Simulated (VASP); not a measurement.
# N (P6_3/mmc) in VASP: a series of runs, part 2 of 2

VASP 6.6.1.

## (4) Electric field gradients, PBE

This run uses another cell than the first one, of 12.16 Å³/atom.

Contents of INCAR:

```
PREC = Accurate
ENCUT = 520
EDIFF = 1E-8
ISMEAR = -1
SIGMA = 0.05
LREAL = False
LASPH = True
NELM = 60
ALGO = Normal
ISIF = 2
LWAVE = False
LCHARG = False
GGA = PE
LEFG = True
NBANDS = 12
```

Contents of KPOINTS:

```
regular mesh
0
Gamma
  19 19 10
```

Contents of POSCAR:

```
N
1.0
    1.9158952095      0.0000000000      0.0000000000
   -0.9579476047      1.6592139224      0.0000000000
    0.0000000000      0.0000000000      7.6475803133
N
2
Direct
    0.3333333333      0.6666666667      0.2500000000
    0.6666666667      0.3333333333      0.7500000000
```

Potentials or basis: VASP PAW PBE potentials, release 64 (N).

Launch:

```console
$ cat potpaw_PBE.64/N/POTCAR > POTCAR
$ mpirun -np 1 vasp_std > vasp.out
```

OUTCAR:

```text
PREC = Accurate
   ENCUT = 520
   EDIFF = 1E-8
   ISMEAR = -1
   LREAL = False
   LASPH = True
   NELM = 60
   ISIF = 2
   GGA = PE

 ion  position               nearest neighbor table
   1  0.333  0.667  0.250-
   2  0.667  0.333  0.750-

  LATTYP: Found a hexagonal cell.
 ALAT       =     1.9158952095
 C/A-ratio  =     3.9916485387

  Lattice vectors:

 A1 = (   1.9158952095,   0.0000000000,   0.0000000000)
 A2 = (  -0.9579476047,   1.6592139224,   0.0000000000)
 A3 = (   0.0000000000,   0.0000000000,   7.6475803133)

Analysis of symmetry for initial positions (statically):
=====================================================================
 Subroutine PRICEL returns:
 Original cell was already a primitive cell.

 Routine SETGRP: Setting up the symmetry group for a
 hexagonal supercell.

 Subroutine GETGRP returns: Found 24 space group operations
 (whereof 12 operations were pure point group operations)
 out of a pool of 24 trial point group operations.

The static configuration has the point symmetry D_3d.
 The point group associated with its full space group is D_6h.

Analysis of symmetry for dynamics (positions and initial velocities):
=====================================================================
 Subroutine PRICEL returns:
 Original cell was already a primitive cell.

 Routine SETGRP: Setting up the symmetry group for a
 hexagonal supercell.

 Subroutine GETGRP returns: Found 24 space group operations
 (whereof 12 operations were pure point group operations)
 out of a pool of 24 trial point group operations.

The dynamic configuration has the point symmetry D_3d.
 The point group associated with its full space group is D_6h.

 Subroutine INISYM returns: Found 24 space group operations
 (whereof 12 operations are pure point group operations),
 and found     1 'primitive' translations

----------------------------------------------------------------------------------------

                                     Primitive cell

  volume of cell :      24.3107

  direct lattice vectors                    reciprocal lattice vectors
     1.915895209  0.000000000  0.000000000     0.521949215  0.301347520  0.000000000
    -0.957947605  1.659213922  0.000000000     0.000000000  0.602695039  0.000000000
     0.000000000  0.000000000  7.647580313     0.000000000  0.000000000  0.130760314

  length of vectors
     1.915895209  1.915895209  7.647580313     0.602695039  0.602695039  0.130760314

  position of ions in fractional coordinates (direct lattice)
     0.333333333  0.666666667  0.250000000
     0.666666667  0.333333333  0.750000000

  ion indices of the primitive-cell ions
   primitive index   ion index
                 1           1
                 2           2

----------------------------------------------------------------------------------------

 KPOINTS: regular mesh

Automatic generation of k-mesh.
 Grid dimensions read from file:
 generate k-points for:   19   19   10

 Generating k-lattice:

  Cartesian coordinates                     Fractional coordinates (reciprocal lattice)
[... 74 lines left out ...]
   EFERMI =   0.00;   METHOD = LEGACY
   ISMEAR =    -1;   SIGMA  =   0.05  broadening in eV -4-tet -1-fermi 0-gaus
   EFERMI_NEDOS =   21; number of points for ismear=-14 and -15
   IALGO  =     38    algorithm
   IMIX   =      4    mixing-type and parameters
     AMIX     =   0.40;   BMIX     =  1.00
     AMIX_MAG =   1.60;   BMIX_MAG =  1.00
  volume/ion in A,a.u.               =      12.16        82.03
  Fermi-wavevector in a.u.,A,eV,Ry     =   1.217518  2.300776 20.168602  1.482350
  Thomas-Fermi vector in A             =   2.352836
   LORBIT       =      0    0 simple, 1 ext, 2 COOP (PROOUT), +10 PAW based schemes
   GGA     = PE    functional components
   LHFCALC =     F    Hartree Fock is set to
   AEXX    =    0.0000 exact exchange contribution
   IVDW    =     0    specifies the selected vdW correction
   LEPSILON=     F    determine dielectric tensor
   LRPA    =     F    only Hartree local field effects (RPA)
 non-spin polarized calculation
  energy-cutoff  :      520.00
  volume of cell :       24.31
 maximum number of plane-waves:       688
   NGX =  7   NGY =  7   NGZ = 29

 number of electron      10.0000001 magnetization

 Free energy of the ion-electron system (eV)
  ---------------------------------------------------
  ext. energy  EPLUGINS =         0.00000000
  ---------------------------------------------------
  free energy    TOTEN  =        -8.44226696 eV

  energy without entropy =       -8.42960733  energy(sigma->0) =       -8.43593715

 E-fermi :   0.7426     XC(G=0):  -9.1296

 val. band max:        0.7383466769   @ k =   0.3684   0.1053   0.1000
 cond. band min:       0.7548124472   @ k =   0.3684   0.1053   0.2000
 fundamental gap:      0.0164657703
 Fermi energy:         0.7425929883

 k-point     1 :       0.0000    0.0000    0.0000
  band No.  band energies     occupation
      1     -19.0930      2.00000
      2     -19.0345      2.00000
      3      -5.1725      2.00000
      4      -4.4061      2.00000
      5       6.5745      0.00000
      6       7.9423      0.00000
      7       7.9423      0.00000
      8       7.9433      0.00000
      9       7.9433      0.00000
     10      10.2122      0.00000
     11      16.4361      0.00000
     12      21.7841      0.00000
[... 331 lines left out ...]
 k-point    24 :       0.3158    0.1053    0.0000
  band No.  band energies     occupation
      1     -13.1119      2.00000
      2     -13.0694      2.00000
      3      -2.8915      2.00000
      4      -2.8726      2.00000
      5      -0.1290      2.00000
      6       0.2289      1.99993
      7       3.6868      0.00000
      8       3.6933      0.00000
      9      14.1136      0.00000
     10      14.6899      0.00000
     11      19.4824      0.00000
     12      23.4133      0.00000

 [... further k-points ...]
[... 5 lines left out ...]
  --------------------------------------------------------------------------------------
  -------------------------------------------------------------------------------------
  Total        0.0151680      0.0151680     -0.0206051      0.0000000      0.0000000      0.0000000
  in kB        0.9996366      0.9996366     -1.3579591      0.0000000      0.0000000      0.0000000
  external PRESSURE =       0.2137713 kB  Pullay stress =       0.0000000 kB

 VOLUME and BASIS-vectors are now :
 -----------------------------------------------------------------------------
  energy-cutoff  :      520.00
  volume of cell :       24.31
      direct lattice vectors                 reciprocal lattice vectors
     1.915895209  0.000000000  0.000000000     0.521949215  0.301347520  0.000000000
    -0.957947605  1.659213922  0.000000000     0.000000000  0.602695039  0.000000000
     0.000000000  0.000000000  7.647580313     0.000000000  0.000000000  0.130760314

 POSITION                                       TOTAL-FORCE (eV/Angst)
 -----------------------------------------------------------------------------------
     -0.00000      1.10614      1.91190         0.000000      0.000000      0.000000
      0.95795      0.55307      5.73569        -0.000000     -0.000000      0.000000
 -----------------------------------------------------------------------------------
    total drift:                               -0.000000      0.000000      0.000000

  FREE ENERGIE OF THE ION-ELECTRON SYSTEM (eV)
  ---------------------------------------------------
  free  energy   TOTEN  =        -8.4422669635 eV

  energy  without entropy=       -8.4296073329  energy(sigma->0) =       -8.43593715

 Electric field gradients (V/A^2)
---------------------------------------------------------------------
 ion       V_xx      V_yy      V_zz      V_xy      V_xz      V_yz
---------------------------------------------------------------------
   1      44.164    44.164   -88.328     0.000     0.000     0.000
   2      44.164    44.164   -88.328     0.000     0.000     0.000
---------------------------------------------------------------------

 Electric field gradients after diagonalization (V/A^2)
 (convention: |V_zz| > |V_xx| > |V_yy|)
----------------------------------------------------------------------
 ion       V_xx      V_yy      V_zz     asymmetry (V_yy - V_xx)/ V_zz
----------------------------------------------------------------------
   1      44.164    44.164   -88.328       0.000
   2      44.164    44.164   -88.328       0.000
----------------------------------------------------------------------

           NMR quadrupolar parameters

 Cq : quadrupolar parameter    Cq=e*Q*V_zz/h
 eta: asymmetry parameters     (V_yy - V_xx)/ V_zz
 Q  : nuclear electric quadrupole moment in mb (millibarn)
----------------------------------------------------------------------
 ion       Cq(MHz)       eta       Q (mb)
----------------------------------------------------------------------
   1      -0.214       0.000       1.000
   2      -0.214       0.000       1.000
----------------------------------------------------------------------
```

Wall time 23 s (1 thread of Intel Xeon 6975P-C (Granite Rapids), shared host); peak memory 0.16 GiB.

Results:

* Free energy: -8.4423 eV
* Pressure: 0.0 GPa
* Band gap on the k mesh: zero (bands 5 and 6 overlap by 11.23 eV)
* Largest electric field gradient by atom: N -88.3 V/Å²

Electric field gradients, principal values (V/Å²):
```csv
atom,least,middle,greatest (by size)
1 N,44.164,44.164,-88.328
2 N,44.164,44.164,-88.328
```

Caveat: without QUAD_EFG the Cq values of the log hold for a quadrupole moment of 1 mb, not for the nuclei; this functional lacks dispersion, which binds layers or chains, so the pressure and a relaxed spacing across them are unreliable.
